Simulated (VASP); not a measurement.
# Ni3Ge in VASP: a series of runs

Ni3Ge is run at these levels: r2SCAN; tasks: single point.

Program: VASP 6.6.1. These are calculated values, not measurements. Logs are shortened: lines on timing, memory, paths and dates and some standing lists are left out, and cuts for length are marked.

**1. The cell of the first run**

Symmetry: Pm-3m, No. 221, cubic system. Conventional cell: a = 3.533 Å, b = 3.533 Å, c = 3.533 Å, α = 90.00°, β = 90.00°, γ = 90.00°. Within 3.3 Å of Ni (site symmetry 4/mmm) lie 8 Ni at 2.50 Å and 4 Ge at 2.50 Å. Ge (site symmetry m-3m) has 12 Ni at 2.50 Å within 3.3 Å.

**2. Single point, r2SCAN**

Input file POSCAR:

```
Ni3Ge
1.0
    3.5326168936      0.0000000000      0.0000000000
    0.0000000000      3.5326168936      0.0000000000
    0.0000000000      0.0000000000      3.5326168936
Ni Ge
3 1
Direct
    0.5000000000      0.0000000000      0.5000000000
    0.0000000000      0.5000000000      0.5000000000
    0.5000000000      0.5000000000      0.0000000000
    0.0000000000      0.0000000000      0.0000000000
```

Input file INCAR.step1:

```
SYSTEM = Ni3Ge
PREC = Accurate ; ENCUT = 520
ISMEAR = 0 ; SIGMA = 0.1
LREAL = .False. ; LASPH = .True.
NELM = 100 ; NBANDS = 30
GGA = PE ; ALGO = Normal
EDIFF = 1E-4 ; LWAVE = .True.
LCHARG = .False.
```

Input file INCAR.step2:

```
SYSTEM = Ni3Ge
PREC = Accurate ; ENCUT = 520
EDIFF = 1E-6 ; ISMEAR = 0
SIGMA = 0.1 ; LREAL = .False.
LASPH = .True. ; NELM = 100
ALGO = Normal ; ISIF = 2
LWAVE = .False. ; LCHARG = .False.
METAGGA = R2SCAN ; LMIXTAU = .True.
NBANDS = 30 ; ISTART = 1
```

Input file KPOINTS:

```
Automatic mesh
0
Gamma
  14 14 14
  0 0 0
```

Potentials or basis: VASP PAW PBE potentials, release 64 (Ni, Ge_d).

Started as:

```console
cat potpaw_PBE.64/Ni/POTCAR potpaw_PBE.64/Ge_d/POTCAR > POTCAR
cp INCAR.step1 INCAR
mpirun -np 1 vasp_std > vasp.out
cp INCAR.step2 INCAR
mpirun -np 1 vasp_std > vasp.out
```

OUTCAR:

```text
SYSTEM = Ni3Ge
   PREC = Accurate
   ENCUT = 520
   EDIFF = 1E-6
   ISMEAR = 0
   LREAL = .False.
   LASPH = .True.
   NELM = 100
   ISIF = 2
   METAGGA = R2SCAN
   ISTART = 1

 ion  position               nearest neighbor table
   1  0.500  0.000  0.500-   2 2.50   3 2.50   4 2.50   3 2.50   4 2.50   2 2.50   3 2.50   3 2.50
                             2 2.50   4 2.50   4 2.50   2 2.50
   2  0.000  0.500  0.500-   1 2.50   3 2.50   4 2.50   3 2.50   4 2.50   1 2.50   4 2.50   4 2.50
                             1 2.50   3 2.50   3 2.50   1 2.50
   3  0.500  0.500  0.000-   1 2.50   2 2.50   4 2.50   1 2.50   2 2.50   1 2.50   4 2.50   1 2.50
                             2 2.50   4 2.50   2 2.50   4 2.50
   4  0.000  0.000  0.000-   1 2.50   2 2.50   3 2.50   1 2.50   2 2.50   2 2.50   3 2.50   2 2.50
                             1 2.50   3 2.50   1 2.50   3 2.50

  LATTYP: Found a simple cubic cell.
 ALAT       =     3.5326168936

  Lattice vectors:

 A1 = (   3.5326168936,   0.0000000000,   0.0000000000)
 A2 = (   0.0000000000,   3.5326168936,   0.0000000000)
 A3 = (   0.0000000000,   0.0000000000,   3.5326168936)

Analysis of symmetry for initial positions (statically):
=====================================================================
 Subroutine PRICEL returns:
 Original cell was already a primitive cell.

 Routine SETGRP: Setting up the symmetry group for a
 simple cubic supercell.

 Subroutine GETGRP returns: Found 48 space group operations
 (whereof 48 operations were pure point group operations)
 out of a pool of 48 trial point group operations.

The static configuration has the point symmetry O_h .

Analysis of symmetry for dynamics (positions and initial velocities):
=====================================================================
 Subroutine PRICEL returns:
 Original cell was already a primitive cell.

 Routine SETGRP: Setting up the symmetry group for a
 simple cubic supercell.

 Subroutine GETGRP returns: Found 48 space group operations
 (whereof 48 operations were pure point group operations)
 out of a pool of 48 trial point group operations.

The dynamic configuration has the point symmetry O_h .

 Subroutine INISYM returns: Found 48 space group operations
 (whereof 48 operations are pure point group operations),
 and found     1 'primitive' translations

----------------------------------------------------------------------------------------

                                     Primitive cell

  volume of cell :      44.0849

[... 94 lines left out ...]
   EDIFFG = 0.1E-04   stopping-criterion for IOM
   NSW    =      0    number of steps for IOM
   IBRION =     -1    ionic relax: 0-MD 1-quasi-New 2-CG
   NFREE  =      0    steps in history (QN), initial steepest desc. (CG)
   ISIF   =      2    stress and relaxation
   ISYM   =      2    0-nonsym 1-usesym 2-fastsym
   POTIM  = 0.5000    time-step for ionic-motion
   TEBEG  =    0.0;   TEEND  =   0.0 temperature during run
   PSTRESS=    0.0 pullay stress
   NELECT =      44.0000    total number of electrons
   NUPDOWN=      -1.0000    fix difference up-down
   EMIN   =  10.00;   EMAX   =-10.00  energy-range for DOS
   EFERMI =   0.00;   METHOD = LEGACY
   ISMEAR =     0;   SIGMA  =   0.10  broadening in eV -4-tet -1-fermi 0-gaus
   EFERMI_NEDOS =   21; number of points for ismear=-14 and -15
   IALGO  =     38    algorithm
   IMIX   =      4    mixing-type and parameters
     AMIX     =   0.40;   BMIX     =  1.00
     AMIX_MAG =   1.60;   BMIX_MAG =  1.00
  volume/ion in A,a.u.               =      11.02        74.37
  Fermi-wavevector in a.u.,A,eV,Ry     =   1.636047  3.091681 36.418043  2.676651
  Thomas-Fermi vector in A             =   2.727419
   LORBIT       =      0    0 simple, 1 ext, 2 COOP (PROOUT), +10 PAW based schemes
   METAGGA = R2SCAN    functional components
   LHFCALC =     F    Hartree Fock is set to
   AEXX    =    0.0000 exact exchange contribution
   IVDW    =     0    specifies the selected vdW correction
   LEPSILON=     F    determine dielectric tensor
   LRPA    =     F    only Hartree local field effects (RPA)
 non-spin polarized calculation
 Gauss-broadening in eV      SIGMA  =   0.10
  energy-cutoff  :      520.00
  volume of cell :       44.08
 maximum number of plane-waves:      1213
 NGX is ok and might be reduce to    28

 number of electron      43.9999972 magnetization

 Free energy of the ion-electron system (eV)
  ---------------------------------------------------
  ext. energy  EPLUGINS =         0.00000000
  ---------------------------------------------------
  free energy    TOTEN  =       -50.75187015 eV

  energy without entropy =      -50.74157829  energy(sigma->0) =      -50.74672422

 E-fermi :  10.1513     XC(G=0): -14.7386

 val. band max:       10.1504537653   @ k =   0.4286   0.4286   0.3571
 cond. band min:      10.1596014008   @ k =   0.0714   0.0714   0.0000
 fundamental gap:      0.0091476355
 Fermi energy:        10.1513198835

 k-point     1 :       0.0000    0.0000    0.0000
  band No.  band energies     occupation
      1     -15.2788      2.00000
      2     -15.2788      2.00000
      3     -15.2641      2.00000
      4     -15.2641      2.00000
      5     -15.2641      2.00000
      6      -2.9039      2.00000
[... 781 lines left out ...]
     29      20.2639      0.00000
     30      21.7432      0.00000

 [... further k-points ...]

------------------------ aborting loop because EDIFF is reached ----------------------------------------

  FORCE on cell =-STRESS in cart. coord.  units (eV):
  Direction    XX          YY          ZZ          XY          YZ          ZX
  --------------------------------------------------------------------------------------
  -------------------------------------------------------------------------------------
  Total        0.0969931      0.0969931      0.0969931      0.0000000      0.0000000      0.0000000
  in kB        3.5250203      3.5250203      3.5250203      0.0000000      0.0000000      0.0000000
  external PRESSURE =       3.5250203 kB  Pullay stress =       0.0000000 kB

 VOLUME and BASIS-vectors are now :
 -----------------------------------------------------------------------------
  energy-cutoff  :      520.00
  volume of cell :       44.08
      direct lattice vectors                 reciprocal lattice vectors
     3.532616894  0.000000000  0.000000000     0.283076266  0.000000000  0.000000000
     0.000000000  3.532616894  0.000000000     0.000000000  0.283076266  0.000000000
     0.000000000  0.000000000  3.532616894     0.000000000  0.000000000  0.283076266

 POSITION                                       TOTAL-FORCE (eV/Angst)
 -----------------------------------------------------------------------------------
      1.76631      0.00000      1.76631         0.000000      0.000000      0.000000
      0.00000      1.76631      1.76631         0.000000      0.000000      0.000000
      1.76631      1.76631      0.00000         0.000000      0.000000      0.000000
      0.00000      0.00000      0.00000         0.000000      0.000000      0.000000
 -----------------------------------------------------------------------------------
    total drift:                                0.000000      0.000000      0.000000

  FREE ENERGIE OF THE ION-ELECTRON SYSTEM (eV)
  ---------------------------------------------------
  free  energy   TOTEN  =       -50.7518701471 eV

  energy  without entropy=      -50.7415782931  energy(sigma->0) =      -50.74672422
```

OUTCAR.step1:

```text
SYSTEM = Ni3Ge
   PREC = Accurate
   ENCUT = 520
   ISMEAR = 0
   LREAL = .False.
   LASPH = .True.
[... 1025 lines left out ...]
      0.00000      1.76631      1.76631         0.000000      0.000000      0.000000
      1.76631      1.76631      0.00000         0.000000      0.000000      0.000000
      0.00000      0.00000      0.00000         0.000000      0.000000      0.000000
 -----------------------------------------------------------------------------------
    total drift:                                0.000000      0.000000      0.000000

  FREE ENERGIE OF THE ION-ELECTRON SYSTEM (eV)
  ---------------------------------------------------
  free  energy   TOTEN  =       -22.0575100877 eV

  energy  without entropy=      -22.0474152730  energy(sigma->0) =      -22.05246268
```

OSZICAR.step1:

```text
N       E                     dE             d eps       ncg     rms          rms(c)
DAV:   1     0.320665093129E+03    0.32067E+03   -0.19954E+04  7850   0.337E+03
DAV:   2     0.162843382144E+02   -0.30438E+03   -0.28923E+03  7200   0.559E+02
DAV:   3    -0.237407246703E+02   -0.40025E+02   -0.39103E+02  7602   0.167E+02
DAV:   4    -0.250233407797E+02   -0.12826E+01   -0.12811E+01  8256   0.345E+01
DAV:   5    -0.250494227290E+02   -0.26082E-01   -0.26080E-01  9374   0.434E+00    0.174E+01
DAV:   6    -0.245073560917E+02    0.54207E+00   -0.27538E+01  8388   0.751E+01    0.140E+01
DAV:   7    -0.221414525837E+02    0.23659E+01   -0.10735E+01  8098   0.441E+01    0.375E+00
DAV:   8    -0.220660182948E+02    0.75434E-01   -0.31756E-01  8698   0.498E+00    0.944E-01
DAV:   9    -0.220588175798E+02    0.72007E-02   -0.16374E-02  9532   0.151E+00    0.326E-01
DAV:  10    -0.220574991182E+02    0.13185E-02   -0.19911E-03 10056   0.526E-01    0.799E-02
DAV:  11    -0.220575100877E+02   -0.10970E-04   -0.20534E-04  6672   0.117E-01
   1 F= -.22057510E+02 E0= -.22052463E+02  d E =-.100948E-01
```

It took 16 min on 1 thread of AMD EPYC, shared host; peak memory 0.23 GiB.

What came out:

* Free energy: -50.7519 eV
* Pressure: 0.4 GPa
* Band gap on the k mesh: zero (bands 22 and 23 overlap by 0.26 eV)

Levels at points of the mesh, in eV from the Fermi level:
| k point | band 18 | band 19 | band 20 | band 21 | band 22 | band 23 | band 24 | band 25 | band 26 | band 27 |
| --- | --- | --- | --- | --- | --- | --- | --- | --- | --- | --- |
| (0.00, 0.00, 0.00) | -1.04 | -0.70 | -0.70 | -0.36 | 0.04 | 0.04 | 0.04 | 4.28 | 7.16 | 7.16 |
| (0.50, 0.00, 0.00) | -1.32 | -1.32 | -1.22 | -0.65 | 0.04 | 3.74 | 3.74 | 5.16 | 6.02 | 6.02 |
| (0.50, 0.50, 0.00) | -1.51 | -1.29 | -1.15 | -0.98 | -0.93 | 0.62 | 0.62 | 5.89 | 6.92 | 9.01 |
| (0.50, 0.50, 0.50) | -1.45 | -1.22 | -1.22 | -0.55 | -0.22 | -0.22 | -0.22 | 0.77 | 4.43 | 4.43 |

Caveat: the PAW data sets were made with another functional, which shifts forces and pressure a little.

**3. Single point, r2SCAN (biaxial strain in the a-b plane: +3.0 %)**

Input file POSCAR:

```
Ni3Ge
1.0
    3.6385954004      0.0000000000      0.0000000000
    0.0000000000      3.6385954004      0.0000000000
    0.0000000000      0.0000000000      3.4690297895
Ni Ge
3 1
Direct
    0.5000000000      0.0000000000      0.5000000000
    0.0000000000      0.5000000000      0.5000000000
    0.5000000000      0.5000000000      0.0000000000
    0.0000000000      0.0000000000      0.0000000000
```

Input file INCAR.step1:

```
SYSTEM = Ni3Ge
PREC = Accurate
ENCUT = 520
ISMEAR = 0
SIGMA = 0.1
LREAL = .False.
LASPH = .True.
NELM = 80
NBANDS = 30
GGA = PE
ALGO = Normal
EDIFF = 1E-4
LWAVE = .True.
LCHARG = .False.
```

Input file INCAR.step2:

```
SYSTEM = Ni3Ge
PREC = Accurate
ENCUT = 520
EDIFF = 1E-7
ISMEAR = 0
SIGMA = 0.1
LREAL = .False.
LASPH = .True.
NELM = 80
ALGO = Normal
ISIF = 2
LWAVE = .False.
LCHARG = .False.
METAGGA = R2SCAN
LMIXTAU = .True.
NBANDS = 30
ISTART = 1
```

Input file KPOINTS:

```
regular mesh
0
Gamma
  14 14 14
  0 0 0
```

Potentials or basis: VASP PAW PBE potentials, release 64 (Ni, Ge_d).

Started as:

```console
cat potpaw_PBE.64/Ni/POTCAR potpaw_PBE.64/Ge_d/POTCAR > POTCAR
cp INCAR.step1 INCAR
mpirun -np 1 vasp_std > vasp.out
cp INCAR.step2 INCAR
mpirun -np 1 vasp_std > vasp.out
```

OUTCAR:

```text
SYSTEM = Ni3Ge
   PREC = Accurate
   ENCUT = 520
   EDIFF = 1E-7
   ISMEAR = 0
   LREAL = .False.
   LASPH = .True.
   NELM = 80
   ISIF = 2
   METAGGA = R2SCAN
   ISTART = 1

 ion  position               nearest neighbor table
   1  0.500  0.000  0.500-   3 2.51   4 2.51   3 2.51   4 2.51   3 2.51   3 2.51   4 2.51   4 2.51
                             2 2.57   2 2.57   2 2.57   2 2.57
   2  0.000  0.500  0.500-   3 2.51   4 2.51   3 2.51   4 2.51   4 2.51   4 2.51   3 2.51   3 2.51
[... 999 lines left out ...]
  Direction    XX          YY          ZZ          XY          YZ          ZX
  --------------------------------------------------------------------------------------
  -------------------------------------------------------------------------------------
  Total       -2.6936512     -2.6936512     -1.0841699      0.0000000      0.0000000      0.0000000
  in kB      -93.9672212    -93.9672212    -37.8209458      0.0000000      0.0000000      0.0000000
  external PRESSURE =     -75.2517961 kB  Pullay stress =       0.0000000 kB

 VOLUME and BASIS-vectors are now :
 -----------------------------------------------------------------------------
  energy-cutoff  :      520.00
  volume of cell :       45.93
      direct lattice vectors                 reciprocal lattice vectors
     3.638595400  0.000000000  0.000000000     0.274831326  0.000000000  0.000000000
     0.000000000  3.638595400  0.000000000     0.000000000  0.274831326  0.000000000
     0.000000000  0.000000000  3.469029789     0.000000000  0.000000000  0.288265037

 POSITION                                       TOTAL-FORCE (eV/Angst)
 -----------------------------------------------------------------------------------
      1.81930      0.00000      1.73451         0.000000      0.000000      0.000000
      0.00000      1.81930      1.73451         0.000000      0.000000      0.000000
      1.81930      1.81930      0.00000         0.000000      0.000000      0.000000
      0.00000      0.00000      0.00000         0.000000      0.000000      0.000000
 -----------------------------------------------------------------------------------
    total drift:                                0.000000      0.000000      0.000000

  FREE ENERGIE OF THE ION-ELECTRON SYSTEM (eV)
  ---------------------------------------------------
  free  energy   TOTEN  =       -50.6814437102 eV

  energy  without entropy=      -50.6719751023  energy(sigma->0) =      -50.67670941
```

OUTCAR.step1:

```text
SYSTEM = Ni3Ge
   PREC = Accurate
   ENCUT = 520
   ISMEAR = 0
   LREAL = .False.
   LASPH = .True.
[... 1026 lines left out ...]
      0.00000      1.81930      1.73451         0.000000      0.000000      0.000000
      1.81930      1.81930      0.00000         0.000000      0.000000      0.000000
      0.00000      0.00000      0.00000         0.000000      0.000000      0.000000
 -----------------------------------------------------------------------------------
    total drift:                                0.000000      0.000000      0.000000

  FREE ENERGIE OF THE ION-ELECTRON SYSTEM (eV)
  ---------------------------------------------------
  free  energy   TOTEN  =       -22.0747633684 eV

  energy  without entropy=      -22.0654216660  energy(sigma->0) =      -22.07009252
```

OSZICAR.step1:

```text
N       E                     dE             d eps       ncg     rms          rms(c)
DAV:   1     0.320199726622E+03    0.32020E+03   -0.19937E+04 19032   0.332E+03
DAV:   2     0.158948183207E+02   -0.30430E+03   -0.28943E+03 17286   0.554E+02
DAV:   3    -0.237337479463E+02   -0.39629E+02   -0.38700E+02 18456   0.166E+02
DAV:   4    -0.250095124676E+02   -0.12758E+01   -0.12743E+01 19776   0.341E+01
DAV:   5    -0.250353622933E+02   -0.25850E-01   -0.25848E-01 22618   0.428E+00    0.167E+01
DAV:   6    -0.247939954318E+02    0.24137E+00   -0.28961E+01 20208   0.760E+01    0.149E+01
DAV:   7    -0.221464281341E+02    0.26476E+01   -0.11457E+01 19420   0.448E+01    0.337E+00
DAV:   8    -0.221055856607E+02    0.40842E-01   -0.41833E-01 23138   0.814E+00    0.208E+00
DAV:   9    -0.220822578403E+02    0.23328E-01   -0.14204E-01 21298   0.777E+00    0.873E-01
DAV:  10    -0.220756015168E+02    0.66563E-02   -0.16666E-02 21586   0.195E+00    0.251E-01
DAV:  11    -0.220747552902E+02    0.84623E-03   -0.25756E-03 22146   0.669E-01    0.666E-02
DAV:  12    -0.220747633684E+02   -0.80782E-05   -0.12225E-04 12476   0.148E-01
   1 F= -.22074763E+02 E0= -.22070093E+02  d E =-.934170E-02
```

Run time: 21 min. Hardware: 1 thread of Intel Xeon 6975P-C (Granite Rapids), shared host; peak memory 0.44 GiB.

What came out:

```
Free energy            : -50.6814 eV
Pressure               : -7.5 GPa
Band gap on the k mesh : zero (bands 22 and 23 overlap by 0.35 eV)
```

Stress tensor (GPa, compression positive):
```
-9.40  0.00  0.00
 0.00 -9.40  0.00
 0.00  0.00 -3.78
```

Caveat: the cell differs from its parent crystal (biaxial strain in the a-b plane: +3.0 %); the stress differs along the axes, from -9 to -4 GPa; the PAW data sets were made with another functional, which shifts forces and pressure a little. Spin polarisation is off, so any magnetic state and its effect on volume and gap are missing.
